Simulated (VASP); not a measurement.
# Sn2Pt (P1) in VASP: single point with LDA

Aim: the single point of Sn2Pt with LDA.

Program: VASP 6.6.1. These are calculated values, not measurements. Logs are shortened: lines on timing, memory, paths and dates and some standing lists are left out, and cuts for length are marked.

## 1. The cell of the first run

The typed cell holds 6 atoms: a = 9.086 Å, b = 4.543 Å, c = 4.543 Å, α = 60.00°, β = 60.00°, γ = 60.00°.

## 2. Single point, LDA

INCAR reads:

```
SYSTEM = Sn2Pt
PREC = Accurate
ENCUT = 400
EDIFF = 1E-6
ISMEAR = 1
SIGMA = 0.05
LREAL = .FALSE.
LASPH = .TRUE.
NELM = 120
ALGO = Normal
ISIF = 2
LWAVE = .FALSE.
LCHARG = .FALSE.
NBANDS = 47
GGA_COMPAT = .FALSE.
```

KPOINTS reads:

```
regular mesh
0
G
  2 2 2
  0 0 0
```

POSCAR reads:

```
Sn2Pt
1.0
    0.0000000000      6.4250000000      6.4250000000
    3.2125000000      0.0000000000      3.2125000000
    3.2125000000      3.2125000000      0.0000000000
Sn Pt
4 2
Direct
    0.1403880156      0.2538371984      0.2215436576
    0.3761302724      0.7445329183      0.7588607004
    0.6255333074      0.2370305058      0.2550747082
    0.8689445136      0.7668792218      0.7468608560
   -0.0169923735      0.0274026459      0.0094378210
    0.5103012451     -0.0287901946      0.0013084825
```

Potentials or basis: VASP PAW LDA potentials, release 64 (Sn_d, Pt).

On the command line:

```bash
$ cat potpaw_LDA.64/Sn_d/POTCAR potpaw_LDA.64/Pt/POTCAR > POTCAR
$ mpirun -np 1 vasp_std > vasp.out
```

OUTCAR:

```text
SYSTEM = Sn2Pt
   PREC = Accurate
   ENCUT = 400
   EDIFF = 1E-6
   ISMEAR = 1
   LREAL = .FALSE.
   LASPH = .TRUE.
   NELM = 120
   ISIF = 2

 ion  position               nearest neighbor table
   1  0.140  0.254  0.222-   6 2.75   5 2.81   5 2.88   5 2.93   2 3.09   2 3.12   2 3.24   4 3.27
                             4 3.31   4 3.34
   2  0.376  0.745  0.759-   6 2.74   6 2.81   6 2.87   5 2.92   1 3.09   1 3.12   3 3.18   3 3.20
                             1 3.24   3 3.25
   3  0.626  0.237  0.255-   5 2.65   6 2.72   6 2.77   6 2.78   4 3.14   4 3.15   2 3.18   2 3.20
                             2 3.25   4 3.27
   4  0.869  0.767  0.747-   6 2.66   5 2.74   5 2.74   5 2.79   3 3.14   3 3.15   3 3.27   1 3.27
                             1 3.31   1 3.34
   5  0.983  0.027  0.009-   3 2.65   4 2.74   4 2.74   4 2.79   1 2.81   1 2.88   2 2.92   1 2.93

   6  0.510  0.971  0.001-   4 2.66   3 2.72   2 2.74   1 2.75   3 2.77   3 2.78   2 2.81   2 2.87

  LATTYP: Found a trigonal (rhomboedric) cell.
 ALAT       =     7.8689857987
 COS(alpha) =     0.8333333333

  Lattice vectors:

 A1 = (   3.2125000000,  -3.2125000000,  -6.4250000000)
 A2 = (   6.4250000000,  -3.2125000000,  -3.2125000000)
 A3 = (   3.2125000000,  -6.4250000000,  -3.2125000000)

Analysis of symmetry for initial positions (statically):
=====================================================================
 Subroutine PRICEL returns:
 Original cell was already a primitive cell.

 Routine SETGRP: Setting up the symmetry group for a
 trigonal (rhombohedral) supercell.

 Subroutine GETGRP returns: Found  1 space group operations
 (whereof  1 operations were pure point group operations)
 out of a pool of 12 trial point group operations.

The static configuration has the point symmetry C_1 .

Analysis of symmetry for dynamics (positions and initial velocities):
=====================================================================
 Subroutine PRICEL returns:
 Original cell was already a primitive cell.

 Routine SETGRP: Setting up the symmetry group for a
 trigonal (rhombohedral) supercell.

 Subroutine GETGRP returns: Found  1 space group operations
 (whereof  1 operations were pure point group operations)
 out of a pool of 12 trial point group operations.

The dynamic configuration has the point symmetry C_1 .

 Subroutine INISYM returns: Found  1 space group operations
 (whereof  1 operations are pure point group operations),
 and found     1 'primitive' translations

----------------------------------------------------------------------------------------

                                     Primitive cell

  volume of cell :     132.6140

  direct lattice vectors                    reciprocal lattice vectors
     0.000000000  6.425000000  6.425000000    -0.077821012  0.077821012  0.077821012
     3.212500000  0.000000000  3.212500000     0.155642023 -0.155642023  0.155642023
     3.212500000  3.212500000  0.000000000     0.155642023  0.155642023 -0.155642023

  length of vectors
     9.086322138  4.543161069  4.543161069     0.134789946  0.269579892  0.269579892

  position of ions in fractional coordinates (direct lattice)
     0.140388016  0.253837198  0.221543658
     0.376130272  0.744532918  0.758860700
     0.625533307  0.237030506  0.255074708
     0.868944514  0.766879222  0.746860856
     0.983007626  0.027402646  0.009437821
     0.510301245  0.971209805  0.001308483

  ion indices of the primitive-cell ions
   primitive index   ion index
                 1           1
                 2           2
                 3           3
                 4           4
                 5           5
                 6           6

----------------------------------------------------------------------------------------

 KPOINTS: regular mesh

Automatic generation of k-mesh.
 Grid dimensions read from file:
 generate k-points for:    2    2    2

 Generating k-lattice:

  Cartesian coordinates                     Fractional coordinates (reciprocal lattice)
    -0.038910506  0.038910506  0.038910506     0.500000000  0.000000000  0.000000000
     0.077821012 -0.077821012  0.077821012     0.000000000  0.500000000  0.000000000
     0.077821012  0.077821012 -0.077821012     0.000000000  0.000000000  0.500000000

  Length of vectors
     0.067394973  0.134789946  0.134789946

  Shift w.r.t. Gamma in fractional coordinates (k-lattice)
     0.000000000  0.000000000  0.000000000

 Subroutine IBZKPT returns following result:
 ===========================================

 Found      8 irreducible k-points:

 Following reciprocal coordinates:
            Coordinates               Weight
  0.000000  0.000000  0.000000      1.000000
  0.500000  0.000000  0.000000      1.000000
  0.000000  0.500000  0.000000      1.000000
  0.000000  0.000000  0.500000      1.000000
  0.000000  0.500000  0.500000      1.000000
  0.500000  0.500000  0.000000      1.000000
  0.500000  0.000000  0.500000      1.000000
  0.500000  0.500000  0.500000      1.000000
   k-points           NKPTS =      8   k-points in BZ     NKDIM =      8   number of bands    NBANDS=     47
   number of dos      NEDOS =    301   number of ions     NIONS =      6
   total plane-waves  NPLWV =  54000
   dimension x,y,z NGX =    60 NGY =   30 NGZ =   30
   dimension x,y,z NGXF=   120 NGYF=   60 NGZF=   60
   ions per type =               4   2
   NGX,Y,Z   is equivalent  to a cutoff of  10.98, 10.98, 10.98 a.u.
   NGXF,Y,Z  is equivalent  to a cutoff of  21.96, 21.96, 21.96 a.u.
 SYSTEM =  Sn2Pt
   PREC   = accura    normal or accurate (medium, high low for compatibility)
   ISTART =      0    job   : 0-new  1-cont  2-samecut
   ICHARG =      2    charge: 1-file 2-atom 10-const
   ISPIN  =      1    spin polarized calculation?
   LNONCOLLINEAR =      F non collinear calculations
   LSORBIT =      F    spin-orbit coupling
   LASPH  =      T    aspherical Exc in radial PAW
   ENCUT  =  400.0 eV  29.40 Ry    5.42 a.u.  14.82  7.41  7.41*2*pi/ulx,y,z
   NELM   =    120;   NELMIN=  2; NELMDL= -5     # of ELM steps
   EDIFF  = 0.1E-05   stopping-criterion for ELM
   LREAL  =      F    real-space projection
   EDIFFG = 0.1E-04   stopping-criterion for IOM
   NSW    =      0    number of steps for IOM
   IBRION =     -1    ionic relax: 0-MD 1-quasi-New 2-CG
   NFREE  =      0    steps in history (QN), initial steepest desc. (CG)
   ISIF   =      2    stress and relaxation
   ISYM   =      2    0-nonsym 1-usesym 2-fastsym
   POTIM  = 0.5000    time-step for ionic-motion
   TEBEG  =    0.0;   TEEND  =   0.0 temperature during run
   PSTRESS=    0.0 pullay stress
   NELECT =      76.0000    total number of electrons
   NUPDOWN=      -1.0000    fix difference up-down
   EMIN   =  10.00;   EMAX   =-10.00  energy-range for DOS
   EFERMI =   0.00;   METHOD = LEGACY
   ISMEAR =     1;   SIGMA  =   0.05  broadening in eV -4-tet -1-fermi 0-gaus
   EFERMI_NEDOS =   21; number of points for ismear=-14 and -15
   IALGO  =     38    algorithm
   IMIX   =      4    mixing-type and parameters
     AMIX     =   0.40;   BMIX     =  1.00
     AMIX_MAG =   1.60;   BMIX_MAG =  1.00
  volume/ion in A,a.u.               =      22.10       149.15
  Fermi-wavevector in a.u.,A,eV,Ry     =   1.359825  2.569696 25.158845  1.849123
  Thomas-Fermi vector in A             =   2.486539
   LORBIT       =      0    0 simple, 1 ext, 2 COOP (PROOUT), +10 PAW based schemes
   GGA     = CA    functional components
   LHFCALC =     F    Hartree Fock is set to
   AEXX    =    0.0000 exact exchange contribution
   IVDW    =     0    specifies the selected vdW correction
   LEPSILON=     F    determine dielectric tensor
   LRPA    =     F    only Hartree local field effects (RPA)
 non-spin polarized calculation
 Methfessel and Paxton  Order N= 1 SIGMA  =   0.05
  energy-cutoff  :      400.00
  volume of cell :      132.61
 maximum number of plane-waves:      2437
 NGX is ok and might be reduce to    60
   NGX = 29   NGY = 15   NGZ = 15

 number of electron      76.0000000 magnetization

 Free energy of the ion-electron system (eV)
  ---------------------------------------------------
  ext. energy  EPLUGINS =         0.00000000
  ---------------------------------------------------
  free energy    TOTEN  =       -34.76874902 eV

  energy without entropy =      -34.76844873  energy(sigma->0) =      -34.76864892

 E-fermi :   9.2769     XC(G=0): -11.3629

 val. band max:        9.2463355133   @ k =   0.5000   0.0000   0.5000
 cond. band min:       9.3100307663   @ k =   0.5000   0.5000   0.0000
 fundamental gap:      0.0636952531
 Fermi energy:         9.2768576633

 k-point     1 :       0.0000    0.0000    0.0000
  band No.  band energies     occupation
      1     -12.4011      2.00000
      2     -12.3910      2.00000
      3     -12.3253      2.00000
      4     -12.3174      2.00000
      5     -12.3157      2.00000
      6     -12.2108      2.00000
[... 39 lines left out ...]
     46      12.4455      0.00000
     47      13.2790      0.00000

 k-point     2 :       0.5000    0.0000    0.0000
  band No.  band energies     occupation
      1     -12.3858      2.00000
      2     -12.3715      2.00000
      3     -12.3235      2.00000
      4     -12.3191      2.00000
      5     -12.3142      2.00000
      6     -12.2744      2.00000
[... 39 lines left out ...]
     46      12.6674      0.00000
     47      13.7778      0.00000

 k-point     3 :       0.0000    0.5000    0.0000
  band No.  band energies     occupation
      1     -12.3857      2.00000
      2     -12.3468      2.00000
      3     -12.2961      2.00000
      4     -12.2895      2.00000
      5     -12.2879      2.00000
      6     -12.2046      2.00000
[... 239 lines left out ...]
     46      14.2290      0.00000
     47      14.5429      0.00000

 k-point     8 :       0.5000    0.5000    0.5000
  band No.  band energies     occupation
      1     -12.3658      2.00000
      2     -12.3363      2.00000
      3     -12.3025      2.00000
      4     -12.2935      2.00000
      5     -12.2860      2.00000
      6     -12.2573      2.00000
[... 39 lines left out ...]
     46      14.1246      0.00000
     47      14.5468      0.00000

------------------------ aborting loop because EDIFF is reached ----------------------------------------

  FORCE on cell =-STRESS in cart. coord.  units (eV):
  Direction    XX          YY          ZZ          XY          YZ          ZX
  --------------------------------------------------------------------------------------
  -------------------------------------------------------------------------------------
  Total        0.1653212     -0.3201424      0.7737594     -0.6226003      1.3653398      0.3565248
  in kB        1.9973291     -3.8678031      9.3481813     -7.5219517     16.4953651      4.3073577
  external PRESSURE =       2.4925691 kB  Pullay stress =       0.0000000 kB

 VOLUME and BASIS-vectors are now :
 -----------------------------------------------------------------------------
  energy-cutoff  :      400.00
  volume of cell :      132.61
      direct lattice vectors                 reciprocal lattice vectors
     0.000000000  6.425000000  6.425000000    -0.077821012  0.077821012  0.077821012
     3.212500000  0.000000000  3.212500000     0.155642023 -0.155642023  0.155642023
     3.212500000  3.212500000  0.000000000     0.155642023  0.155642023 -0.155642023

 POSITION                                       TOTAL-FORCE (eV/Angst)
 -----------------------------------------------------------------------------------
      1.52716      1.61370      1.71745         0.695364     -0.333365     -0.496049
      4.82965      4.85448      4.80845        -0.087829     -0.286242     -0.410200
      1.58089      4.83848      4.78051         0.164226     -0.155681     -0.055747
      4.86289      7.98226      8.04657        -0.416770      0.551041      0.322364
      0.11835      6.34614      6.40386        -0.710308      0.259839      0.465583
      3.12421      3.28289      6.39870         0.355316     -0.035592      0.174050
 -----------------------------------------------------------------------------------
    total drift:                               -0.000116      0.000013      0.000197

  FREE ENERGIE OF THE ION-ELECTRON SYSTEM (eV)
  ---------------------------------------------------
  free  energy   TOTEN  =       -34.7687490200 eV

  energy  without entropy=      -34.7684487273  energy(sigma->0) =      -34.76864892
```

Wall time 27 s (1 thread of AMD EPYC 9R45 (Zen 5), shared host); peak memory 0.16 GiB.

What came out:

* Free energy: -34.7687 eV
* Pressure: 0.2 GPa
* Largest force: 0.917 eV/Å
* Band gap on the k mesh: zero (bands 38 and 39 overlap by 1.29 eV)

Forces on the atoms (eV/Å):
```
Sn   0.695 -0.333 -0.496
Sn  -0.088 -0.286 -0.410
Sn   0.164 -0.156 -0.056
Sn  -0.417  0.551  0.322
Pt  -0.710  0.260  0.466
Pt   0.355 -0.036  0.174
```

Levels at points of the mesh, in eV from the Fermi level:
```
           k point  band 35  band 36  band 37  band 38  band 39  band 40  band 41  band 42
(0.00, 0.00, 0.00)    -0.74    -0.53     0.92     0.95     2.30     2.37     2.43     2.54
(0.50, 0.00, 0.00)    -0.61    -0.38     0.38     0.50     0.65     0.75     2.19     2.49
(0.00, 0.50, 0.00)    -3.26    -3.05    -0.87    -0.52    -0.28     0.79     0.96     2.09
(0.00, 0.00, 0.50)    -3.27    -3.18    -0.74    -0.59    -0.26     0.82     0.94     2.12
(0.00, 0.50, 0.50)    -3.26    -3.19    -0.78    -0.65    -0.34     0.91     0.95     2.13
(0.50, 0.50, 0.00)    -2.61    -2.41    -1.95    -1.58     0.03     0.49     3.41     3.75
(0.50, 0.00, 0.50)    -2.56    -2.46    -1.96    -1.62    -0.03     0.62     3.53     3.83
(0.50, 0.50, 0.50)    -2.62    -2.40    -1.95    -1.61     0.04     0.65     3.60     3.89
```

Caveat: the k points lie up to 0.81 Å⁻¹ apart, too coarse for converged energies and pressures of a metal; spin-orbit coupling is left out, which moves the levels of the heavy elements.
